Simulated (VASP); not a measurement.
Cl:

```
Cl
1.0
     3.44258   -2.09564    0.00000
     3.44258    2.09564    0.00000
     0.00000    0.00000    8.27029
Cl
4
Cartesian
  3.4426 -1.5874 0.8933
  3.4426 -0.5083 5.0284
  3.4426 1.5874 7.3770
  3.4426 0.5083 3.2419
```

| Property | Result |
| --- | --- |
| Program | VASP 6.6.1 |
| Task | relaxation of shape and atoms at fixed volume |
| Functional | PBE |
| Dispersion | D3(BJ) |
| Potentials or basis | VASP PAW PBE potentials, release 64 (Cl) |
| Cutoff | 600 eV |
| k mesh | 8 × 8 × 4 |
| Occupations | gaussian, width 0.02 eV |
| Spin | no spin polarisation |

At the start: pressure -1.6 GPa; volume 29.83 Å³/atom.

Task: Where does the relaxation end?

Result: Over 3 steps the energy falls by 5.5 meV/atom; space group Cmce (No. 64, to 0.1 Å) before and after.

Step by step:
```tsv
step	energy change (eV)	largest force (eV/Å)	pressure (GPa)	volume (Å³)
1	0.0000	0.5270	-1.57	119.33
2	-0.0072	0.4858	0.50	119.33
3	-0.0219	0.0063	-0.47	119.33
```

Final structure:
```
Cl
1.0
     3.46246   -2.09829    0.00000
     3.46246    2.09829    0.00000
     0.00000    0.00000    8.21243
Cl
4
Direct
  0.88048 0.11952 0.10654
  0.61952 0.38048 0.60654
  0.11952 0.88048 0.89346
  0.38048 0.61952 0.39346
```

Run time: the PBE+D3(BJ) cell relaxation behind this (4 atoms in its input) took 3.5 min (wall time) on one MPI rank of AMD EPYC 9R14 (Zen 4). The command was `mpirun -np 1 vasp_std > vasp.out`. The host was shared with other jobs.
